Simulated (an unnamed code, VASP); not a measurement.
One calculation of Cu, two programs

```xyz
4
Lattice="2.5367 0.0000 0.0000 -1.2684 2.1969 0.0000 0.0000 0.0000 8.2217" Properties=species:S:1:pos:R:3 pbc="T T T"
Cu    0.0000    0.0000    0.0000
Cu    0.0000    0.0000    4.1109
Cu    0.0000    1.4646    2.0554
Cu    1.2684    0.7323    6.1663
```

Alike in both runs: task relaxation of cell and atoms; functional r2SCAN; k mesh 18 × 18 × 6; occupations gaussian, width 0.1 eV; no spin polarisation.

|  | VASP | unnamed code |
| --- | --- | --- |
| version | VASP 6.6.1 | unnamed code |
| potentials or method | VASP PAW PBE potentials, release 64 (Cu) | scalar-relativistic, plane waves, PAW |
| plane-wave cutoff (eV) | 600 | 500 |
| valence electrons in the cell | 44 | 76 |

|  | VASP | unnamed code | unnamed code less VASP |
| --- | --- | --- | --- |
| gap on the k mesh at the Fermi level, each at its own relaxed structure (eV) | none | none | - |
| relaxed volume (Å³/atom) | 11.49 | 11.45 | -0.043 |
| relaxed length of the cell vector where the two differ most in proportion (Å) | 8.276 | 8.265 | -0.0110 |

VASP's potentials were made for PBE, not for r2SCAN. A gap of «none» marks a metal or a gap that the smearing closes. VASP's potentials hold 44 valence electrons a cell and the unnamed code's 76, so a difference there can come from the potentials and not from the codes.

Time and hardware:

- unnamed code: 115 s of wall time on 1 thread of a virtual AMD Turin (Zen 5), started by `dft run input.yaml --threads 1 --pin off --max-ram 2560MiB --backend cpu --events-out ev --progress --plain --runs-dir out`.

Each time is that of a single run on a host shared with other jobs, which can slow it. The unnamed code's time covers its whole relaxation, of 4 steps. The unnamed code was a development build. These times show the scale of the cost.
